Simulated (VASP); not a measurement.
## ZrB2: single point with r2SCAN

ZrB2:

```
Zr B
1.0
     3.06624    0.00000    0.00000
    -1.53312    2.65544    0.00000
     0.00000    0.00000    3.42393
Zr B
1 2
Direct
  0.00000 0.00000 0.00000
  0.66667 0.33333 0.50000
  0.33333 0.66667 0.50000
```

```
Program                : VASP 6.6.1
Task                   : single point
Functional             : r2SCAN
Potentials or basis    : VASP PAW PBE potentials, release 64 (Zr_sv, B)
Cutoff                 : 520 eV
k mesh                 : 10 × 10 × 8
Occupations            : fermi-dirac, width 0.05 eV
Spin                   : no spin polarisation
Dipole correction      : no
Further INCAR settings : ALGO = Normal; EDIFF = 1e-06; NBANDS = 16
```

| Item | Value |
| --- | --- |
| Pressure | 30.2 GPa |
| Band gap on the k mesh | zero (bands 9 and 10 overlap by 0.99 eV) |

Levels at points of the mesh, in eV from the Fermi level:
```csv
k point,band 6,band 7,band 8,band 9,band 10,band 11,band 12,band 13
"(0.00, 0.00, 0.00)",-2.88,-2.88,-2.81,-2.45,4.19,4.19,5.05,5.05
"(0.50, 0.00, 0.00)",-9.14,-4.43,-3.30,-3.00,2.58,2.83,5.94,6.08
"(0.00, 0.00, 0.50)",-7.58,-0.98,-0.98,0.51,0.51,1.03,1.03,2.31
"(0.50, 0.00, 0.50)",-7.54,-5.16,-4.64,-1.88,4.60,4.85,6.38,7.55
```

Run time: 2.1 min on 1 thread of Intel(R) Xeon(R) Platinum 8375C CPU @ 2.90GHz (Ice Lake), with other jobs on the host, peak memory 0.17 GiB.

Caveat: the cell stands under pressure; the PAW data sets were made with another functional, which shifts forces and pressure a little.
